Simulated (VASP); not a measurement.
Set up this calculation in VASP 6.6.1, as the native input.

```
Task                   : relaxation of the atoms
Functional             : PBE
Potentials or basis    : VASP PAW PBE potentials, release 64 (Al, N, Mg)
Cutoff                 : 520 eV
k mesh                 : 1 × 1 × 1, shifted
Occupations            : gaussian, width 0.01 eV
Spin                   : collinear spin
Fixed moment           : 1 μB
Dipole correction      : no
Further INCAR settings : LREAL = Auto; ALGO = Normal; EDIFF = 1e-07; IBRION = 2; EDIFFG = -0.03; NSW = 100
```

The structure of MgAl35N36 (a cell with a defect) lies in POSCAR:

```
MgAl35N36
1.0
    9.3892708700      0.0000000900      0.0000000000
   -4.6946355100      8.1313470500      0.0000000000
    0.0000000000      0.0000000000     10.0348065900
Al N Mg
35 36 1
Direct
    0.2222222200      0.1111111100      0.2496176900
    0.1111111100      0.2222222200      0.4996176900
    0.2222222200      0.1111111100      0.7496176900
    0.1111111100      0.2222222200      0.9996176900
    0.2222222200      0.4444444400      0.2496176900
    0.1111111100      0.5555555600      0.4996176900
    0.2222222200      0.4444444400      0.7496176900
    0.1111111100      0.5555555600      0.9996176900
    0.2222222200      0.7777777800      0.2496176900
    0.1111111100      0.8888888900      0.4996176900
    0.2222222200      0.7777777800      0.7496176900
    0.1111111100      0.8888888900      0.9996176900
    0.5555555600      0.1111111100      0.2496176900
    0.4444444400      0.2222222200      0.4996176900
    0.5555555600      0.1111111100      0.7496176900
    0.4444444400      0.2222222200      0.9996176900
    0.5555555600      0.4444444400      0.2496176900
    0.5555555600      0.4444444400      0.7496176900
    0.4444444400      0.5555555600      0.9996176900
    0.5555555600      0.7777777800      0.2496176900
    0.4444444400      0.8888888900      0.4996176900
    0.5555555600      0.7777777800      0.7496176900
    0.4444444400      0.8888888900      0.9996176900
    0.8888888900      0.1111111100      0.2496176900
    0.7777777800      0.2222222200      0.4996176900
    0.8888888900      0.1111111100      0.7496176900
    0.7777777800      0.2222222200      0.9996176900
    0.8888888900      0.4444444400      0.2496176900
    0.7777777800      0.5555555600      0.4996176900
    0.8888888900      0.4444444400      0.7496176900
    0.7777777800      0.5555555600      0.9996176900
    0.8888888900      0.7777777800      0.2496176900
    0.7777777800      0.8888888900      0.4996176900
    0.8888888900      0.7777777800      0.7496176900
    0.7777777800      0.8888888900      0.9996176900
    0.2222222200      0.1111111100      0.4403823100
    0.1111111100      0.2222222200      0.1903823100
    0.2222222200      0.1111111100      0.9403823100
    0.1111111100      0.2222222200      0.6903823100
    0.2222222200      0.4444444400      0.4403823100
    0.1111111100      0.5555555600      0.1903823100
    0.2222222200      0.4444444400      0.9403823100
    0.1111111100      0.5555555600      0.6903823100
    0.2222222200      0.7777777800      0.4403823100
    0.1111111100      0.8888888900      0.1903823100
    0.2222222200      0.7777777800      0.9403823100
    0.1111111100      0.8888888900      0.6903823100
    0.5555555600      0.1111111100      0.4403823100
    0.4444444400      0.2222222200      0.1903823100
    0.5555555600      0.1111111100      0.9403823100
    0.4444444400      0.2222222200      0.6903823100
    0.5555555600      0.4444444400      0.4403823100
    0.4444444400      0.5555555600      0.1903823100
    0.5555555600      0.4444444400      0.9403823100
    0.4444444400      0.5555555600      0.6903823100
    0.5555555600      0.7777777800      0.4403823100
    0.4444444400      0.8888888900      0.1903823100
    0.5555555600      0.7777777800      0.9403823100
    0.4444444400      0.8888888900      0.6903823100
    0.8888888900      0.1111111100      0.4403823100
    0.7777777800      0.2222222200      0.1903823100
    0.8888888900      0.1111111100      0.9403823100
    0.7777777800      0.2222222200      0.6903823100
    0.8888888900      0.4444444400      0.4403823100
    0.7777777800      0.5555555600      0.1903823100
    0.8888888900      0.4444444400      0.9403823100
    0.7777777800      0.5555555600      0.6903823100
    0.8888888900      0.7777777800      0.4403823100
    0.7777777800      0.8888888900      0.1903823100
    0.8888888900      0.7777777800      0.9403823100
    0.7777777800      0.8888888900      0.6903823100
    0.4444444400      0.5555555600      0.4996176900
```

These files were run (other wordings do the same):

INCAR

```
ALGO = Normal ; EDIFF = 1E-7
EDIFFG = -0.03 ; ENCUT = 520
GGA = PE ; GGA_COMPAT = False
IBRION = 2 ; ISIF = 2
ISMEAR = 0 ; ISPIN = 2
LASPH = True ; LCHARG = False
LORBIT = 11 ; LREAL = Auto
LWAVE = False ; MAGMOM = 0.014 0.014 0.014 0.014 0.014 0.014 0.014 0.014 0.014 0.014 0.014 0.014 0.014 0.014 0.014 0.014 0.014 0.014 0.014 0.014 0.014 0.014 0.014 0.014 0.014 0.014 0.014 0.014 0.014 0.014 0.014 0.014 0.014 0.014 0.014 0.014 0.014 0.014 0.014 0.014 0.014 0.014 0.014 0.014 0.014 0.014 0.014 0.014 0.014 0.014 0.014 0.014 0.014 0.014 0.014 0.014 0.014 0.014 0.014 0.014 0.014 0.014 0.014 0.014 0.014 0.014 0.014 0.014 0.014 0.014 0.014 0.014
NCORE = 4 ; NELM = 200
NELMIN = 4 ; NSW = 100
NUPDOWN = 1.0 ; PREC = Accurate
SIGMA = 0.01
```

KPOINTS

```
Automatic mesh
0
Gamma
  1 1 1
  0.25 0.25 0.25
```

Potentials or basis: VASP PAW PBE potentials, release 64 (Al, N, Mg).

Run with:

```console
$ cat potpaw_PBE.64/Al/POTCAR potpaw_PBE.64/N/POTCAR potpaw_PBE.64/Mg/POTCAR > POTCAR
$ mpirun -np 8 vasp_std > vasp.out
```

It gave:

```json
{
  "Energy gained by relaxing": "9.5 meV/atom",
  "Ionic steps": "10",
  "Pressure after relaxing": "1.1 GPa",
  "Largest force after relaxing": "0.024 eV/Å",
  "Net moment": "1.00 μB per cell",
  "Site moments": "Al -0.00, +0.00 (each value once); N +0.01, +0.00, +0.07, +0.04, +0.02, +0.18 (each value once); Mg +0.01 μB",
  "Valence electrons inside the program's atomic spheres": "Al 0.80, 0.81, 0.79 (each value once); N 3.84, 3.85, 3.83, 3.80 (each value once); Mg 0.47"
}
```

Caveat: the k points lie up to 0.77 Å⁻¹ apart; the total moment is fixed, so each spin has its own Fermi level and the state may be an excited one.

Run time: 24 min on 8 MPI ranks on Intel(R) Xeon(R) Platinum 8259CL CPU @ 2.50GHz (Skylake/Cascade Lake), with other jobs on the host, peak memory 0.31 GiB a rank.
